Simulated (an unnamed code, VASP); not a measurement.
# AlCu3 in VASP and in the unnamed code

The input POSCAR:

```
AlCu3
1.0
    3.6418163312      0.0000000000      0.0000000000
    0.0000000000      3.6418163312      0.0000000000
    0.0728363266      0.0000000000      3.6418163312
Al Cu
1 3
Direct
    0.0000000000      0.0000000000      0.0000000000
    0.5000000000      0.5000000000      0.0000000000
    0.5000000000      0.0000000000      0.5000000000
    0.0000000000      0.5000000000      0.5000000000
```

File INCAR.step1:

```
SYSTEM = AlCu3
ALGO = Normal
EDIFF = 1E-4
ENCUT = 520
GGA = PE
ISMEAR = 0
KPAR = 4
LASPH = .True.
LCHARG = .False.
LREAL = .False.
LWAVE = .True.
NBANDS = 26
NELM = 100
PREC = Accurate
SIGMA = 0.1
```

File INCAR.step2:

```
SYSTEM = AlCu3
ALGO = Normal
EDIFF = 1E-6
ENCUT = 520
ISIF = 2
ISMEAR = 0
ISTART = 1
KPAR = 4
LASPH = .True.
LCHARG = .False.
LMIXTAU = .True.
LREAL = .False.
LWAVE = .False.
METAGGA = R2SCAN
NBANDS = 26
NELM = 100
PREC = Accurate
SIGMA = 0.1
```

The input KPOINTS:

```
k-points
0
Gamma
  14 14 14
  0 0 0
```

Input for the unnamed code:

```yaml
crystal:
  lattice:
    - [3.6418163312, 0.0, 0.0]
    - [0.0, 3.6418163312, 0.0]
    - [0.0728363266, 0.0, 3.6418163312]
  atoms:
    - { symbol: Al, position: [0.0, 0.0, 0.0] }
    - { symbol: Cu, position: [0.5, 0.5, 0.0] }
    - { symbol: Cu, position: [0.5, 0.0, 0.5] }
    - { symbol: Cu, position: [0.0, 0.5, 0.5] }
basis:
  ecutwfc: 500
kpoints:
  mp_grid: { grid: [14, 14, 14] }
hamiltonian:
  xc: r2scan
scf:
  occupations: { method: gaussian, width: 0.1 }
output:
  forces: true
  stress: true
  eigenvalues: true
```

Change from the starting cell: shear of c along a, cell held, atoms relaxed: +2.0 %.

Alike in both runs: task single point; functional r2SCAN; k mesh 14 × 14 × 14; occupations gaussian, width 0.1 eV; no spin polarisation.

|  | VASP | unnamed code |
| --- | --- | --- |
| version | VASP 6.6.1 | unnamed code |
| potentials or method | VASP PAW PBE potentials, release 64 (Al, Cu) | scalar-relativistic, plane waves, PAW |
| plane-wave cutoff (eV) | 520 | 500 |
| valence electrons in the cell | 36 | 60 |

|  | VASP | unnamed code | unnamed code less VASP |
| --- | --- | --- | --- |
| gap on the k mesh at the Fermi level (eV) | none | none | - |
| pressure (GPa) | 0.4 | 0.1 | -0.34 |
| traceless stress, the component that is largest in VASP (GPa) | -1.87 | -1.86 | +0.006 |

VASP's potentials were made for PBE, not for r2SCAN. A gap of «none» marks a metal or a gap that the smearing closes. VASP's potentials hold 36 valence electrons a cell and the unnamed code's 60, so a difference there can come from the potentials and not from the codes.

Run times:

- unnamed code: 5.0 min of wall time on 1 thread of an Intel Xeon at 2.5 GHz (Skylake/Cascade Lake), started by `dft run input.yaml --threads 1 --pin off --max-ram 2560MiB --backend cpu --events-out ev --progress --plain --runs-dir out`.

Each time is that of a single run on a host shared with other jobs, which can slow it. A time includes anything else that the run computed. The unnamed code was a development build.
